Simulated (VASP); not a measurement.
A run of VASP 6.6.1 is set up as follows.

File INCAR:

```
  PREC = Accurate
  ENCUT = 520
  EDIFF = 1E-7
  ISMEAR = -1
  SIGMA = 0.02
  LREAL = F
  LASPH = T
  NELM = 60
  ALGO = Normal
  ISIF = 2
  LWAVE = F
  LCHARG = T
  GGA = PE
  LELF = T
  LVHAR = T
  NBANDS = 11
```

File KPOINTS:

```
Automatic mesh
0
Gamma
  10 10 10
```

The input POSCAR:

```
BAs
1.0
    0.0193752667      2.3873241948      2.3873241948
    2.3873241948      0.0193752667      2.3873241948
    2.3873241948      2.3873241948      0.0193752667
B As
1 1
Direct
    0.0003425248      0.0003425248      0.0003425248
    0.2496574752      0.2496574752      0.2496574752
```

Potentials or basis: VASP PAW PBE potentials, release 64 (B, As).

Launch:

```sh
$ cat potpaw_PBE.64/B/POTCAR potpaw_PBE.64/As/POTCAR > POTCAR
$ mpirun -np 1 vasp_std > vasp.out
```

Task: What does it give for the band gap on the k mesh?

Result: 1.12 eV, indirect (least direct gap 3.11 eV).

Task: Predict the largest force.

Result: 0.015 eV/Å.

Task: What does it give for the pressure?

Result: 5.5 GPa.

Stress tensor (GPa, compression positive):
```
 5.51 -1.29 -1.29
-1.29  5.51 -1.29
-1.29 -1.29  5.51
```

Caveat: the cell differs from its parent crystal (epitaxial 111 strain -1.0%). A k mesh can miss the band edges.

The PBE single point behind this (2 atoms in its input) took 56 s (wall time) on one MPI rank of Intel Xeon 8259CL. The host was shared with other jobs.
